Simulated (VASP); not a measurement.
# GaN (F-43m) in VASP: single point with PBE

Aim: the single point of GaN with PBE.

All numbers are computed with VASP 6.6.1; they aren't measurements. Logs are shortened: lines on timing, memory, paths and dates and some standing lists are left out, and cuts for length are marked.

### Step 1. The cell of the first run

It takes space group F-43m (No. 216, cubic). Conventional cell: a = 4.549 Å, b = 4.549 Å, c = 4.549 Å, α = 90.00°, β = 90.00°, γ = 90.00°. Ga (site symmetry -43m) has 4 N at 1.97 Å within 2.6 Å. N (site symmetry -43m) has 4 Ga at 1.97 Å within 2.6 Å.

### Step 2. Single point, PBE

The input, INCAR:

```
SYSTEM = GaN
ALGO = Normal
EDIFF = 1E-6
ENCUT = 600
GGA = PE
GGA_COMPAT = .FALSE.
ISIF = 2
ISMEAR = 0
LASPH = .TRUE.
LCHARG = .TRUE.
LELF = .TRUE.
LREAL = .FALSE.
LVHAR = .TRUE.
LWAVE = .FALSE.
NBANDS = 16
NELM = 120
PREC = Accurate
SIGMA = 0.02
```

The input, KPOINTS:

```
k-points
0
G
  10 10 10
  0 0 0
```

The input, POSCAR:

```
GaN
1.0
    0.0000000000      2.2743393241      2.2743393241
    2.2743393241      0.0000000000      2.2743393241
    2.2743393241      2.2743393241      0.0000000000
Ga N
1 1
Direct
    0.0000000000      0.0000000000      0.0000000000
    0.2500000000      0.2500000000      0.2500000000
```

Potentials or basis: VASP PAW PBE potentials, release 64 (Ga_d, N).

On the command line:

```console
$ cat potpaw_PBE.64/Ga_d/POTCAR potpaw_PBE.64/N/POTCAR > POTCAR
$ mpirun -np 1 vasp_std > vasp.out
```

OUTCAR:

```text
SYSTEM = GaN
   EDIFF = 1E-6
   ENCUT = 600
   GGA = PE
   ISIF = 2
   ISMEAR = 0
   LASPH = .TRUE.
   LREAL = .FALSE.
   NELM = 120
   PREC = Accurate

 ion  position               nearest neighbor table
   1  0.000  0.000  0.000-   2 1.97   2 1.97   2 1.97   2 1.97
   2  0.250  0.250  0.250-   1 1.97   1 1.97   1 1.97   1 1.97

  LATTYP: Found a face centered cubic cell.
 ALAT       =     4.5486786482

  Lattice vectors:

 A1 = (   0.0000000000,   2.2743393241,   2.2743393241)
 A2 = (   2.2743393241,   0.0000000000,   2.2743393241)
 A3 = (   2.2743393241,   2.2743393241,   0.0000000000)

Analysis of symmetry for initial positions (statically):
=====================================================================
 Subroutine PRICEL returns:
 Original cell was already a primitive cell.

 Routine SETGRP: Setting up the symmetry group for a
 face centered cubic supercell.

 Subroutine GETGRP returns: Found 24 space group operations
 (whereof 24 operations were pure point group operations)
 out of a pool of 48 trial point group operations.

The static configuration has the point symmetry T_d .

Analysis of symmetry for dynamics (positions and initial velocities):
=====================================================================
 Subroutine PRICEL returns:
 Original cell was already a primitive cell.

 Routine SETGRP: Setting up the symmetry group for a
 face centered cubic supercell.

 Subroutine GETGRP returns: Found 24 space group operations
 (whereof 24 operations were pure point group operations)
 out of a pool of 48 trial point group operations.

The dynamic configuration has the point symmetry T_d .

 Subroutine INISYM returns: Found 24 space group operations
 (whereof 24 operations are pure point group operations),
 and found     1 'primitive' translations

----------------------------------------------------------------------------------------

                                     Primitive cell

  volume of cell :      23.5286

  direct lattice vectors                    reciprocal lattice vectors
     0.000000000  2.274339324  2.274339324    -0.219844064  0.219844064  0.219844064
     2.274339324  0.000000000  2.274339324     0.219844064 -0.219844064  0.219844064
     2.274339324  2.274339324  0.000000000     0.219844064  0.219844064 -0.219844064

  length of vectors
     3.216401518  3.216401518  3.216401518     0.380781089  0.380781089  0.380781089

  position of ions in fractional coordinates (direct lattice)
     0.000000000  0.000000000  0.000000000
     0.250000000  0.250000000  0.250000000

  ion indices of the primitive-cell ions
   primitive index   ion index
                 1           1
                 2           2

----------------------------------------------------------------------------------------

 KPOINTS: k-points

Automatic generation of k-mesh.
 Grid dimensions read from file:
 generate k-points for:   10   10   10

 Generating k-lattice:

  Cartesian coordinates                     Fractional coordinates (reciprocal lattice)
    -0.021984406  0.021984406  0.021984406     0.100000000  0.000000000  0.000000000
     0.021984406 -0.021984406  0.021984406     0.000000000  0.100000000  0.000000000
     0.021984406  0.021984406 -0.021984406     0.000000000  0.000000000  0.100000000

  Length of vectors
     0.038078109  0.038078109  0.038078109

  Shift w.r.t. Gamma in fractional coordinates (k-lattice)
     0.000000000  0.000000000  0.000000000

 Subroutine IBZKPT returns following result:
 ===========================================

 Found     47 irreducible k-points:

 Following reciprocal coordinates:
            Coordinates               Weight
  0.000000  0.000000  0.000000      1.000000
  0.100000  0.000000  0.000000      8.000000
  0.200000  0.000000  0.000000      8.000000
  0.300000  0.000000  0.000000      8.000000
  0.400000  0.000000  0.000000      8.000000
  0.500000  0.000000  0.000000      4.000000
[... 16 lines left out ...]
  0.300000  0.300000  0.000000      6.000000
  0.400000  0.300000  0.000000     24.000000
 [... further k-points ...]
   k-points           NKPTS =     47   k-points in BZ     NKDIM =     47   number of bands    NBANDS=     16
   number of dos      NEDOS =    301   number of ions     NIONS =      2
   total plane-waves  NPLWV =  21952
   dimension x,y,z NGX =    28 NGY =   28 NGZ =   28
   dimension x,y,z NGXF=    56 NGYF=   56 NGZF=   56
   ions per type =               1   1
   NGX,Y,Z   is equivalent  to a cutoff of  14.47, 14.47, 14.47 a.u.
   NGXF,Y,Z  is equivalent  to a cutoff of  28.94, 28.94, 28.94 a.u.
 SYSTEM =  GaN
   PREC   = accura    normal or accurate (medium, high low for compatibility)
   ISTART =      0    job   : 0-new  1-cont  2-samecut
   ICHARG =      2    charge: 1-file 2-atom 10-const
   ISPIN  =      1    spin polarized calculation?
   LNONCOLLINEAR =      F non collinear calculations
   LSORBIT =      F    spin-orbit coupling
   LASPH  =      T    aspherical Exc in radial PAW
   ENCUT  =  600.0 eV  44.10 Ry    6.64 a.u.   6.42  6.42  6.42*2*pi/ulx,y,z
   NELM   =    120;   NELMIN=  2; NELMDL= -5     # of ELM steps
   EDIFF  = 0.1E-05   stopping-criterion for ELM
   LREAL  =      F    real-space projection
   EDIFFG = 0.1E-04   stopping-criterion for IOM
   NSW    =      0    number of steps for IOM
   IBRION =     -1    ionic relax: 0-MD 1-quasi-New 2-CG
   NFREE  =      0    steps in history (QN), initial steepest desc. (CG)
   ISIF   =      2    stress and relaxation
   ISYM   =      2    0-nonsym 1-usesym 2-fastsym
   POTIM  = 0.5000    time-step for ionic-motion
   TEBEG  =    0.0;   TEEND  =   0.0 temperature during run
   PSTRESS=    0.0 pullay stress
   NELECT =      18.0000    total number of electrons
   NUPDOWN=      -1.0000    fix difference up-down
   EMIN   =  10.00;   EMAX   =-10.00  energy-range for DOS
   EFERMI =   0.00;   METHOD = LEGACY
   ISMEAR =     0;   SIGMA  =   0.02  broadening in eV -4-tet -1-fermi 0-gaus
   EFERMI_NEDOS =   21; number of points for ismear=-14 and -15
   IALGO  =     38    algorithm
   IMIX   =      4    mixing-type and parameters
     AMIX     =   0.40;   BMIX     =  1.00
     AMIX_MAG =   1.60;   BMIX_MAG =  1.00
  volume/ion in A,a.u.               =      11.76        79.39
  Fermi-wavevector in a.u.,A,eV,Ry     =   1.497271  2.829432 30.501818  2.241820
  Thomas-Fermi vector in A             =   2.609180
   LORBIT       =      0    0 simple, 1 ext, 2 COOP (PROOUT), +10 PAW based schemes
   GGA     = PE    functional components
   LHFCALC =     F    Hartree Fock is set to
   AEXX    =    0.0000 exact exchange contribution
   IVDW    =     0    specifies the selected vdW correction
   LEPSILON=     F    determine dielectric tensor
   LRPA    =     F    only Hartree local field effects (RPA)
 non-spin polarized calculation
 Gauss-broadening in eV      SIGMA  =   0.02
  energy-cutoff  :      600.00
  volume of cell :       23.53
 maximum number of plane-waves:       801
 NGX is ok and might be reduce to    28

 number of electron      18.0000002 magnetization

 Free energy of the ion-electron system (eV)
  ---------------------------------------------------
  ext. energy  EPLUGINS =         0.00000000
  ---------------------------------------------------
  free energy    TOTEN  =       -12.15504033 eV

  energy without entropy =      -12.15504033  energy(sigma->0) =      -12.15504033

 E-fermi :   5.0753     XC(G=0): -11.5201

 val. band max:        4.9854786612   @ k =   0.0000   0.0000   0.0000
 cond. band min:       6.5316753968   @ k =   0.0000   0.0000   0.0000
 fundamental gap:      1.5461967356
 Fermi energy:         5.0753064885

 k-point     1 :       0.0000    0.0000    0.0000
  band No.  band energies     occupation
      1     -10.7169      2.00000
      2      -8.4374      2.00000
      3      -8.4374      2.00000
      4      -8.4374      2.00000
      5      -8.1447      2.00000
      6      -8.1447      2.00000
[... 8 lines left out ...]
     15      23.6317      0.00000
     16      23.6317      0.00000

 k-point     2 :       0.1000    0.0000    0.0000
  band No.  band energies     occupation
      1     -10.6135      2.00000
      2      -8.4249      2.00000
      3      -8.4249      2.00000
      4      -8.3964      2.00000
      5      -8.1459      2.00000
      6      -8.1459      2.00000
[... 8 lines left out ...]
     15      22.3508      0.00000
     16      22.3508      0.00000

 k-point     3 :       0.2000    0.0000    0.0000
  band No.  band energies     occupation
      1     -10.3569      2.00000
      2      -8.3958      2.00000
      3      -8.3958      2.00000
      4      -8.2273      2.00000
      5      -8.1446      2.00000
      6      -8.1446      2.00000
[... 8 lines left out ...]
     15      21.5923      0.00000
     16      21.5923      0.00000

 k-point     4 :       0.3000    0.0000    0.0000
  band No.  band energies     occupation
      1     -10.0936      2.00000
      2      -8.3700      2.00000
      3      -8.3700      2.00000
      4      -8.1320      2.00000
      5      -8.1320      2.00000
      6      -7.8269      2.00000
[... 8 lines left out ...]
     15      22.0395      0.00000
     16      22.0395      0.00000
[... 324 lines left out ...]
 k-point    22 :      -0.2000    0.2000    0.0000
  band No.  band energies     occupation
      1     -10.0134      2.00000
      2      -8.3546      2.00000
      3      -8.3417      2.00000
      4      -8.1647      2.00000
      5      -8.1515      2.00000
      6      -7.6580      2.00000
[... 8 lines left out ...]
     15      22.0783      0.00000
     16      25.2038      0.00000

 k-point    23 :       0.3000    0.3000    0.0000
  band No.  band energies     occupation
      1      -9.9379      2.00000
      2      -8.2949      2.00000
      3      -8.2628      2.00000
      4      -8.2628      2.00000
      5      -8.0982      2.00000
      6      -7.6350      2.00000
[... 8 lines left out ...]
     15      26.7536      0.00000
     16      26.9842      0.00000

 k-point    24 :       0.4000    0.3000    0.0000
  band No.  band energies     occupation
      1      -9.8399      2.00000
      2      -8.3136      2.00000
      3      -8.2311      2.00000
      4      -8.2310      2.00000
      5      -8.0888      2.00000
      6      -7.1875      2.00000
[... 8 lines left out ...]
     15      26.8434      0.00000
     16      27.1133      0.00000

 [... further k-points ...]

------------------------ aborting loop because EDIFF is reached ----------------------------------------

  FORCE on cell =-STRESS in cart. coord.  units (eV):
  Direction    XX          YY          ZZ          XY          YZ          ZX
  --------------------------------------------------------------------------------------
  -------------------------------------------------------------------------------------
  Total       -0.0094900     -0.0094900     -0.0094900      0.0000000      0.0000000     -0.0000000
  in kB       -0.6462211     -0.6462211     -0.6462211      0.0000000      0.0000000     -0.0000000
  external PRESSURE =      -0.6462211 kB  Pullay stress =       0.0000000 kB

 VOLUME and BASIS-vectors are now :
 -----------------------------------------------------------------------------
  energy-cutoff  :      600.00
  volume of cell :       23.53
      direct lattice vectors                 reciprocal lattice vectors
     0.000000000  2.274339324  2.274339324    -0.219844064  0.219844064  0.219844064
     2.274339324  0.000000000  2.274339324     0.219844064 -0.219844064  0.219844064
     2.274339324  2.274339324  0.000000000     0.219844064  0.219844064 -0.219844064

 POSITION                                       TOTAL-FORCE (eV/Angst)
 -----------------------------------------------------------------------------------
      0.00000      0.00000      0.00000         0.000000     -0.000000     -0.000000
      1.13717      1.13717      1.13717        -0.000000      0.000000      0.000000
 -----------------------------------------------------------------------------------
    total drift:                                0.000000      0.000000      0.000000

  FREE ENERGIE OF THE ION-ELECTRON SYSTEM (eV)
  ---------------------------------------------------
  free  energy   TOTEN  =       -12.1550403281 eV

  energy  without entropy=      -12.1550403281  energy(sigma->0) =      -12.15504033
```

Run time: 25 s. Hardware: 1 thread of Intel Xeon (Emerald Rapids), shared host; peak memory 0.17 GiB.

What came out:

* Free energy: -12.1550 eV
* Pressure: -0.1 GPa
* Band gap on the k mesh: 1.55 eV

Levels at points of the mesh, in eV from the valence-band top:
| k point | band 7 | band 8 | band 9 | band 10 | band 11 | band 12 |
| --- | --- | --- | --- | --- | --- | --- |
| (0.00, 0.00, 0.00) | 0.00 | 0.00 | 0.00 | 1.55 | 10.13 | 10.13 |
| (0.50, 0.00, 0.00) | -6.86 | -0.93 | -0.93 | 4.45 | 8.59 | 10.22 |
| (0.50, 0.50, 0.00) | -6.01 | -2.61 | -2.61 | 3.34 | 6.50 | 11.52 |
